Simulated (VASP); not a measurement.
# BaTiO3 (P4mm) in VASP: a series of runs, part 2 of 2

VASP 6.6.1. The steps go on from the part before.

### 3 Single point, PBE+U

File INCAR:

```
SYSTEM = BaTiO3
PREC = Accurate ; ENCUT = 600
EDIFF = 1E-6 ; ISMEAR = 0
SIGMA = 0.01 ; LREAL = .False.
LASPH = .True. ; NELM = 200
ALGO = Normal ; ISIF = 2
LWAVE = .False. ; LCHARG = .False.
LMAXMIX = 4 ; LDAU = .True.
LDAUTYPE = 2 ; LDAUL = -1 2 -1
LDAUU = 0 6 0 ; LDAUJ = 0 0 0
LDAUPRINT = 1 ; GGA = PE
NBANDS = 28 ; GGA_COMPAT = .False.
```

File KPOINTS:

```
regular mesh
0
Gamma
  4 4 4
  0 0 0
```

File POSCAR:

```
BaTiO3
1.0
    3.9998000000      0.0000000000      0.0000000000
    0.0000000000      3.9998000000      0.0000000000
    0.0000000000      0.0000000000      4.0180000000
Ba Ti O
1 1 3
Direct
    0.0000000000      0.0000000000      0.0000000000
    0.5000000000      0.5000000000      0.4900000000
    0.5000000000      0.5000000000      0.0190000000
    0.5000000000      0.0000000000      0.5170000000
    0.0000000000      0.5000000000      0.5170000000
```

Potentials or basis: VASP PAW PBE potentials, release 64 (Ba_sv, Ti_sv, O).

Launch:

```
$ cat potpaw_PBE.64/Ba_sv/POTCAR potpaw_PBE.64/Ti_sv/POTCAR potpaw_PBE.64/O/POTCAR > POTCAR
$ mpirun -np 1 vasp_std > vasp.out
```

OUTCAR:

```text
SYSTEM = BaTiO3
   PREC = Accurate
   ENCUT = 600
   EDIFF = 1E-6
   ISMEAR = 0
   LREAL = .False.
   LASPH = .True.
   NELM = 200
   ISIF = 2
   GGA = PE

 ion  position               nearest neighbor table
   1  0.000  0.000  0.000-   4 2.79   5 2.79   5 2.79   4 2.79   3 2.83   3 2.83   3 2.83   3 2.83
                             4 2.88   5 2.88   5 2.88   4 2.88   2 3.45   2 3.45   2 3.45   2 3.45
   2  0.500  0.500  0.490-   3 1.89   4 2.00   5 2.00   4 2.00   5 2.00   3 2.13   1 3.45   1 3.45
                             1 3.45   1 3.45   1 3.49   1 3.49   1 3.49   1 3.49
   3  0.500  0.500  0.019-   2 1.89   2 2.13   1 2.83   1 2.83   1 2.83   1 2.83
   4  0.500  0.000  0.517-   2 2.00   2 2.00   1 2.79   1 2.79   1 2.88   1 2.88
   5  0.000  0.500  0.517-   2 2.00   2 2.00   1 2.79   1 2.79   1 2.88   1 2.88

  LATTYP: Found a simple tetragonal cell.
 ALAT       =     3.9998000000
 C/A-ratio  =     1.0045502275

  Lattice vectors:

 A1 = (   3.9998000000,   0.0000000000,   0.0000000000)
 A2 = (   0.0000000000,   3.9998000000,   0.0000000000)
 A3 = (   0.0000000000,   0.0000000000,   4.0180000000)

Analysis of symmetry for initial positions (statically):
=====================================================================
 Subroutine PRICEL returns:
 Original cell was already a primitive cell.

 Routine SETGRP: Setting up the symmetry group for a
 simple tetragonal supercell.

 Subroutine GETGRP returns: Found  8 space group operations
 (whereof  8 operations were pure point group operations)
 out of a pool of 16 trial point group operations.

The static configuration has the point symmetry C_4v.

Analysis of symmetry for dynamics (positions and initial velocities):
=====================================================================
[... 179 lines left out ...]
  o =  0.0993  v =  0.0000  0.0000  0.0000  0.0000  0.0000  0.0000 -0.0341 -0.0000 -0.9994 -0.0000      0.0000  0.0000  0.0000  0.0000  0.0000  0.0000  0.0000  0.0000  0.0000  0.0000
  o =  0.2292  v =  0.0000  0.0000  0.0000  0.0000  0.0000  0.0000 -0.0000 -0.0000  0.0000 -1.0000      0.0000  0.0000  0.0000  0.0000  0.0000  0.0000  0.0000  0.0000  0.0000  0.0000
  o =  0.2292  v =  0.0000 -0.0000 -0.0000  0.0000 -1.0000  0.0000  0.0000  0.0000  0.0000  0.0000      0.0000  0.0000  0.0000  0.0000  0.0000  0.0000  0.0000  0.0000  0.0000  0.0000
  o =  0.2379  v =  0.0000 -0.0000 -1.0000  0.0000  0.0000  0.0000  0.0000  0.0000  0.0000  0.0000      0.0000  0.0000  0.0000  0.0000  0.0000  0.0000  0.0000  0.0000  0.0000  0.0000
  o =  0.2379  v =  0.0000  0.0000  0.0000  0.0000  0.0000  0.0000 -0.0000 -1.0000  0.0000  0.0000      0.0000  0.0000  0.0000  0.0000  0.0000  0.0000  0.0000  0.0000  0.0000  0.0000

 number of electron      39.9999999 magnetization

 Free energy of the ion-electron system (eV)
  ---------------------------------------------------
  ext. energy  EPLUGINS =         0.00000000
  ---------------------------------------------------
  free energy    TOTEN  =       -36.00281136 eV

  energy without entropy =      -36.00281136  energy(sigma->0) =      -36.00281136

 E-fermi :   4.1442     XC(G=0): -11.2532

 val. band max:        4.0538701502   @ k =   0.5000   0.5000   0.5000
 cond. band min:       6.5668485967   @ k =   0.0000   0.0000   0.0000
 fundamental gap:      2.5129784465
 Fermi energy:         4.1441963117

 k-point     1 :       0.0000    0.0000    0.0000
  band No.  band energies     occupation
      1     -54.2011      2.00000
      2     -30.3626      2.00000
      3     -30.3382      2.00000
      4     -30.3382      2.00000
      5     -20.8143      2.00000
      6     -12.9575      2.00000
[... 547 lines left out ...]
     27      11.6542      0.00000
     28      11.7976      0.00000

------------------------ aborting loop because EDIFF is reached ----------------------------------------

  FORCE on cell =-STRESS in cart. coord.  units (eV):
  Direction    XX          YY          ZZ          XY          YZ          ZX
  --------------------------------------------------------------------------------------
  -------------------------------------------------------------------------------------
  Total        3.4094749      3.4094749      3.9988816      0.0000000     -0.0000000      0.0000000
  in kB       84.9789968     84.9789968     99.6695830      0.0000000     -0.0000000      0.0000000
  external PRESSURE =      89.8758589 kB  Pullay stress =       0.0000000 kB

 VOLUME and BASIS-vectors are now :
 -----------------------------------------------------------------------------
  energy-cutoff  :      600.00
  volume of cell :       64.28
      direct lattice vectors                 reciprocal lattice vectors
     3.999800000  0.000000000  0.000000000     0.250012501  0.000000000  0.000000000
     0.000000000  3.999800000  0.000000000     0.000000000  0.250012501  0.000000000
     0.000000000  0.000000000  4.018000000     0.000000000  0.000000000  0.248880040

 POSITION                                       TOTAL-FORCE (eV/Angst)
 -----------------------------------------------------------------------------------
      0.00000      0.00000      0.00000         0.000000      0.000000      0.061325
      1.99990      1.99990      1.96882        -0.000000     -0.000000      0.715348
      1.99990      1.99990      0.07634        -0.000000      0.000000     -0.532924
      1.99990      0.00000      2.07731        -0.000000      0.000000     -0.121874
      0.00000      1.99990      2.07731        -0.000000      0.000000     -0.121874
 -----------------------------------------------------------------------------------
    total drift:                                0.000000     -0.000000     -0.000395

  FREE ENERGIE OF THE ION-ELECTRON SYSTEM (eV)
  ---------------------------------------------------
  free  energy   TOTEN  =       -36.0028113575 eV

  energy  without entropy=      -36.0028113575  energy(sigma->0) =      -36.00281136
```

Run time: 64 s. Hardware: 1 thread of Intel Xeon (Emerald Rapids), shared host; peak memory 0.2 GiB.

Results:

```
Free energy            : -36.0028 eV
Pressure               : 9.0 GPa
Largest force          : 0.715 eV/Å
Band gap on the k mesh : 2.51 eV (least direct gap 2.83 eV)
```

Forces in eV/Å, atoms in the order of the input:
```
Ba   0.000  0.000  0.061
Ti   0.000  0.000  0.715
O    0.000  0.000 -0.533
O    0.000  0.000 -0.122
O    0.000  0.000 -0.122
```

Eigenvalues of the final occupation matrices:
| site | spin | trace | eigenvalues |
| --- | --- | --- | --- |
| site 2 d | 1 | 0.76 | 0.09 0.10 0.10 0.23 0.24 |
| site 2 d | 2 | 0.76 | 0.09 0.10 0.10 0.23 0.24 |

Caveat: the cell stands under pressure; spin-orbit coupling is left out, which moves the levels of the heavy elements.
